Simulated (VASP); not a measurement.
# Ta (Fm-3m) in VASP: single point with LDA

Aim: the single point of Ta with LDA.

All numbers are computed with VASP 6.6.1; they aren't measurements. Logs are shortened: lines on timing, memory, paths and dates and some standing lists are left out, and cuts for length are marked.

## Step 1: The cell of the first run

Symmetry: Fm-3m, No. 225, cubic system. The conventional cell has a = 4.160 Å, b = 4.160 Å, c = 4.160 Å, α = 90.00°, β = 90.00°, γ = 90.00°. Ta (site symmetry m-3m) has 12 Ta at 2.94 Å within 3.9 Å.

This isn't the form of Ta at room conditions, which is bcc.

## Step 2: Single point, LDA

INCAR

```
PREC     = Accurate       # precision mode
ENCUT    = 500            # plane-wave cutoff, eV
EDIFF    = 1E-6           # SCF threshold, eV
ISMEAR   = 0              # smearing method
SIGMA    = 0.1            # smearing width, eV
LREAL    = F              # projectors in reciprocal space
LASPH    = T              # aspherical terms in the spheres
NELM     = 120            # most SCF steps
ALGO     = Normal         # electronic algorithm
ISIF     = 2              # what is computed and relaxed
LWAVE    = F              # write WAVECAR
LCHARG   = F              # write CHGCAR
GGA      = CA             # functional
NBANDS   = 12             # bands
GGA_COMPAT= F
```

KPOINTS

```
Automatic mesh
0
Gamma
  8 8 8
```

POSCAR

```
Ta
1.0
    0.0000000000      2.0800838231      2.0800838231
    2.0800838231      0.0000000000      2.0800838231
    2.0800838231      2.0800838231      0.0000000000
Ta
1
Direct
    0.0000000000      0.0000000000      0.0000000000
```

Potentials or basis: VASP PAW LDA potentials, release 64 (Ta_pv).

The run is started by

```bash
$ cat potpaw_LDA.64/Ta_pv/POTCAR > POTCAR
$ mpirun -np 1 vasp_std > vasp.out
```

OUTCAR:

```text
PREC = Accurate
   ENCUT = 500
   EDIFF = 1E-6
   ISMEAR = 0
   LREAL = F
   LASPH = T
   NELM = 120
   ISIF = 2
   GGA = CA

 ion  position               nearest neighbor table
   1  0.000  0.000  0.000-

  LATTYP: Found a face centered cubic cell.
 ALAT       =     4.1601676462

  Lattice vectors:

 A1 = (   0.0000000000,   2.0800838231,   2.0800838231)
 A2 = (   2.0800838231,   0.0000000000,   2.0800838231)
 A3 = (   2.0800838231,   2.0800838231,   0.0000000000)

Analysis of symmetry for initial positions (statically):
=====================================================================
 Subroutine PRICEL returns:
 Original cell was already a primitive cell.

 Routine SETGRP: Setting up the symmetry group for a
 face centered cubic supercell.

 Subroutine GETGRP returns: Found 48 space group operations
 (whereof 48 operations were pure point group operations)
 out of a pool of 48 trial point group operations.

The static configuration has the point symmetry O_h .

Analysis of symmetry for dynamics (positions and initial velocities):
=====================================================================
 Subroutine PRICEL returns:
 Original cell was already a primitive cell.

 Routine SETGRP: Setting up the symmetry group for a
 face centered cubic supercell.

 Subroutine GETGRP returns: Found 48 space group operations
 (whereof 48 operations were pure point group operations)
 out of a pool of 48 trial point group operations.

The dynamic configuration has the point symmetry O_h .

 Subroutine INISYM returns: Found 48 space group operations
 (whereof 48 operations are pure point group operations),
 and found     1 'primitive' translations

----------------------------------------------------------------------------------------

                                     Primitive cell

  volume of cell :      18.0000

  direct lattice vectors                    reciprocal lattice vectors
     0.000000000  2.080083823  2.080083823    -0.240374928  0.240374928  0.240374928
     2.080083823  0.000000000  2.080083823     0.240374928 -0.240374928  0.240374928
     2.080083823  2.080083823  0.000000000     0.240374928  0.240374928 -0.240374928

  length of vectors
     2.941682754  2.941682754  2.941682754     0.416341589  0.416341589  0.416341589

  position of ions in fractional coordinates (direct lattice)
     0.000000000  0.000000000  0.000000000

  ion indices of the primitive-cell ions
   primitive index   ion index
                 1           1

----------------------------------------------------------------------------------------

 KPOINTS: Automatic mesh

Automatic generation of k-mesh.
 Grid dimensions read from file:
 generate k-points for:    8    8    8

 Generating k-lattice:

  Cartesian coordinates                     Fractional coordinates (reciprocal lattice)
    -0.030046866  0.030046866  0.030046866     0.125000000  0.000000000  0.000000000
     0.030046866 -0.030046866  0.030046866     0.000000000  0.125000000  0.000000000
     0.030046866  0.030046866 -0.030046866     0.000000000  0.000000000  0.125000000

  Length of vectors
     0.052042699  0.052042699  0.052042699

  Shift w.r.t. Gamma in fractional coordinates (k-lattice)
     0.000000000  0.000000000  0.000000000

 Subroutine IBZKPT returns following result:
 ===========================================

 Found     29 irreducible k-points:

 Following reciprocal coordinates:
            Coordinates               Weight
  0.000000  0.000000  0.000000      1.000000
  0.125000  0.000000  0.000000      8.000000
  0.250000  0.000000  0.000000      8.000000
  0.375000  0.000000  0.000000      8.000000
  0.500000  0.000000  0.000000      4.000000
  0.125000  0.125000  0.000000      6.000000
[... 16 lines left out ...]
  0.500000  0.250000  0.125000     48.000000
 -0.375000  0.250000  0.125000     24.000000
 [... further k-points ...]
   k-points           NKPTS =     29   k-points in BZ     NKDIM =     29   number of bands    NBANDS=     12
   number of dos      NEDOS =    301   number of ions     NIONS =      1
   total plane-waves  NPLWV =  13824
   dimension x,y,z NGX =    24 NGY =   24 NGZ =   24
   dimension x,y,z NGXF=    48 NGYF=   48 NGZF=   48
   ions per type =               1
   NGX,Y,Z   is equivalent  to a cutoff of  13.56, 13.56, 13.56 a.u.
   NGXF,Y,Z  is equivalent  to a cutoff of  27.13, 27.13, 27.13 a.u.
 SYSTEM =  unknown system
   PREC   = accura    normal or accurate (medium, high low for compatibility)
   ISTART =      0    job   : 0-new  1-cont  2-samecut
   ICHARG =      2    charge: 1-file 2-atom 10-const
   ISPIN  =      1    spin polarized calculation?
   LNONCOLLINEAR =      F non collinear calculations
   LSORBIT =      F    spin-orbit coupling
   LASPH  =      T    aspherical Exc in radial PAW
   ENCUT  =  500.0 eV  36.75 Ry    6.06 a.u.   5.36  5.36  5.36*2*pi/ulx,y,z
   NELM   =    120;   NELMIN=  2; NELMDL= -5     # of ELM steps
   EDIFF  = 0.1E-05   stopping-criterion for ELM
   LREAL  =      F    real-space projection
   EDIFFG = 0.1E-04   stopping-criterion for IOM
   NSW    =      0    number of steps for IOM
   IBRION =     -1    ionic relax: 0-MD 1-quasi-New 2-CG
   NFREE  =      0    steps in history (QN), initial steepest desc. (CG)
   ISIF   =      2    stress and relaxation
   ISYM   =      2    0-nonsym 1-usesym 2-fastsym
   POTIM  = 0.5000    time-step for ionic-motion
   TEBEG  =    0.0;   TEEND  =   0.0 temperature during run
   PSTRESS=    0.0 pullay stress
   NELECT =      11.0000    total number of electrons
   NUPDOWN=      -1.0000    fix difference up-down
   EMIN   =  10.00;   EMAX   =-10.00  energy-range for DOS
   EFERMI =   0.00;   METHOD = LEGACY
   ISMEAR =     0;   SIGMA  =   0.10  broadening in eV -4-tet -1-fermi 0-gaus
   EFERMI_NEDOS =   21; number of points for ismear=-14 and -15
   IALGO  =     38    algorithm
   IMIX   =      4    mixing-type and parameters
     AMIX     =   0.40;   BMIX     =  1.00
     AMIX_MAG =   1.60;   BMIX_MAG =  1.00
  volume/ion in A,a.u.               =      18.00       121.47
  Fermi-wavevector in a.u.,A,eV,Ry     =   1.389254  2.625309 26.259595  1.930026
  Thomas-Fermi vector in A             =   2.513302
   LORBIT       =      0    0 simple, 1 ext, 2 COOP (PROOUT), +10 PAW based schemes
   GGA     = CA    functional components
   LHFCALC =     F    Hartree Fock is set to
   AEXX    =    0.0000 exact exchange contribution
   IVDW    =     0    specifies the selected vdW correction
   LEPSILON=     F    determine dielectric tensor
   LRPA    =     F    only Hartree local field effects (RPA)
 non-spin polarized calculation
 Gauss-broadening in eV      SIGMA  =   0.10
  energy-cutoff  :      500.00
  volume of cell :       18.00
 maximum number of plane-waves:       469
 NGX is ok and might be reduce to    24

 number of electron      11.0000001 magnetization

 Free energy of the ion-electron system (eV)
  ---------------------------------------------------
  ext. energy  EPLUGINS =         0.00000000
  ---------------------------------------------------
  free energy    TOTEN  =       -12.51490707 eV

  energy without entropy =      -12.50353013  energy(sigma->0) =      -12.50921860

 E-fermi :   5.7474     XC(G=0): -12.8024

 val. band max:        5.7360776874   @ k =   0.3750   0.1250   0.0000
 cond. band min:       5.7981842383   @ k =   0.3750   0.2500   0.0000
 fundamental gap:      0.0621065509
 Fermi energy:         5.7474433352

 k-point     1 :       0.0000    0.0000    0.0000
  band No.  band energies     occupation
      1     -27.5121      2.00000
      2     -27.5121      2.00000
      3     -27.5121      2.00000
      4      -2.4408      2.00000
      5       6.1635      0.00000
      6       6.1635      0.00000
      7       6.1635      0.00000
      8       9.2925      0.00000
      9       9.2925      0.00000
     10      18.4766      0.00000
     11      19.0450      0.00000
     12      23.4602      0.00000

 k-point     2 :       0.1250    0.0000    0.0000
  band No.  band energies     occupation
      1     -27.6996      2.00000
      2     -27.5356      2.00000
      3     -27.5356      2.00000
      4      -1.7982      2.00000
      5       5.6732      1.70594
      6       6.4389      0.00000
      7       6.4389      0.00000
      8       9.0512      0.00000
      9       9.0512      0.00000
     10      19.0442      0.00000
     11      19.6904      0.00000
     12      21.3936      0.00000

 k-point     3 :       0.2500    0.0000    0.0000
  band No.  band energies     occupation
      1     -28.1326      2.00000
      2     -27.5918      2.00000
      3     -27.5918      2.00000
      4      -0.2761      2.00000
      5       5.0520      2.00000
      6       6.5793      0.00000
      7       6.5793      0.00000
      8       9.3534      0.00000
      9       9.3534      0.00000
     10      18.5703      0.00000
     11      19.0509      0.00000
     12      22.5483      0.00000
[... 286 lines left out ...]
 k-point    23 :       0.5000    0.2500    0.1250
  band No.  band energies     occupation
      1     -28.4503      2.00000
      2     -27.9474      2.00000
      3     -27.7341      2.00000
      4       2.2970      2.00000
      5       4.2416      2.00000
      6       4.9105      2.00000
      7       7.6664      0.00000
      8      10.1922      0.00000
      9      13.0752      0.00000
     10      17.5078      0.00000
     11      19.0544      0.00000
     12      21.7874      0.00000

 k-point    24 :      -0.3750    0.2500    0.1250
  band No.  band energies     occupation
      1     -28.5425      2.00000
      2     -27.9889      2.00000
      3     -27.7710      2.00000
      4       2.5746      2.00000
      5       4.0283      2.00000
      6       5.6275      1.91023
      7       7.3495      0.00000
      8      11.2233      0.00000
      9      14.1295      0.00000
     10      15.2277      0.00000
     11      19.0498      0.00000
     12      21.3337      0.00000

 [... further k-points ...]

------------------------ aborting loop because EDIFF is reached ----------------------------------------

  FORCE on cell =-STRESS in cart. coord.  units (eV):
  Direction    XX          YY          ZZ          XY          YZ          ZX
  --------------------------------------------------------------------------------------
  -------------------------------------------------------------------------------------
  Total       -0.1353951     -0.1353951     -0.1353951      0.0000000     -0.0000000      0.0000000
  in kB      -12.0515005    -12.0515005    -12.0515005      0.0000000     -0.0000000      0.0000000
  external PRESSURE =     -12.0515005 kB  Pullay stress =       0.0000000 kB

 VOLUME and BASIS-vectors are now :
 -----------------------------------------------------------------------------
  energy-cutoff  :      500.00
  volume of cell :       18.00
      direct lattice vectors                 reciprocal lattice vectors
     0.000000000  2.080083823  2.080083823    -0.240374928  0.240374928  0.240374928
     2.080083823  0.000000000  2.080083823     0.240374928 -0.240374928  0.240374928
     2.080083823  2.080083823  0.000000000     0.240374928  0.240374928 -0.240374928

 POSITION                                       TOTAL-FORCE (eV/Angst)
 -----------------------------------------------------------------------------------
      0.00000      0.00000      0.00000         0.000000      0.000000      0.000000
 -----------------------------------------------------------------------------------
    total drift:                               -0.000000      0.000000     -0.000000

  FREE ENERGIE OF THE ION-ELECTRON SYSTEM (eV)
  ---------------------------------------------------
  free  energy   TOTEN  =       -12.5149070657 eV

  energy  without entropy=      -12.5035301301  energy(sigma->0) =      -12.50921860
```

It took 6.3 s on 1 thread of Intel Xeon 8481C, shared host; peak memory 0.12 GiB.

What came out:

```
Free energy            : -12.5149 eV
Pressure               : -1.2 GPa
Band gap on the k mesh : zero (an odd number of electrons rules out a gap without spin polarisation)
```

Caveat: spin-orbit coupling is left out, which moves the levels of the heavy elements.

The gap in the log of VASP goes by the Fermi energy; the results here count the filled bands.